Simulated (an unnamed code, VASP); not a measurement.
**CdTe: VASP beside the unnamed code**

```
CELL_PARAMETERS angstrom
0.00000 3.28657 3.28657
3.28657 0.00000 3.28657
3.28657 3.28657 0.00000
ATOMIC_POSITIONS crystal
Cd 0.00000 0.00000 0.00000
Te 0.25000 0.25000 0.25000
```

Alike in both runs: functional HSE06; k mesh 4 × 4 × 4; occupations gaussian, width 0.02 eV; no spin polarisation.

The unnamed code relaxed the structure, and its values are those at the end. VASP's run is a single point on that final structure, the one shown.

|  | VASP | unnamed code |
| --- | --- | --- |
| version | VASP 6.6.1 | unnamed code |
| potentials or method | VASP PAW PBE potentials, release 64 (Cd, Te) | scalar-relativistic, plane waves, PAW |
| plane-wave cutoff (eV) | 520 | 420 |
| valence electrons in the cell | 18 | 36 |

The unnamed code gave:

| Property | Result |
| --- | --- |
| gap on the k mesh at the Fermi level (eV) | 1.51 |
| least direct gap on the mesh (eV) | 1.51 |
| pressure (GPa) | 0.0 |

Which values does VASP return?

gap on the k mesh at the Fermi level (eV): 1.42; least direct gap on the mesh (eV): 1.42; pressure (GPa): 0.0.

VASP's potentials hold 18 valence electrons a cell and the unnamed code's 36, so a difference there can come from the potentials and not from the codes.

Spin-orbit coupling is off throughout.

Time and hardware:

|  | VASP | unnamed code |
| --- | --- | --- |
| wall time | not given | 32 s |
| run on | 1 core | 4 threads |
| processor | Intel Xeon Platinum 8259CL (Skylake/Cascade Lake) | Intel Xeon Platinum 8375C (Ice Lake) |
| launch command | `mpirun -np 1 vasp_std > vasp.out` | `dft run input.yaml --threads 4 --pin off --max-ram 10240MiB --backend cpu --events-out ev --progress --plain --runs-dir out` |

Each time is that of a single run on a host shared with other jobs, which can slow it. The unnamed code's time covers its whole relaxation, of 5 steps. The unnamed code was a development build.
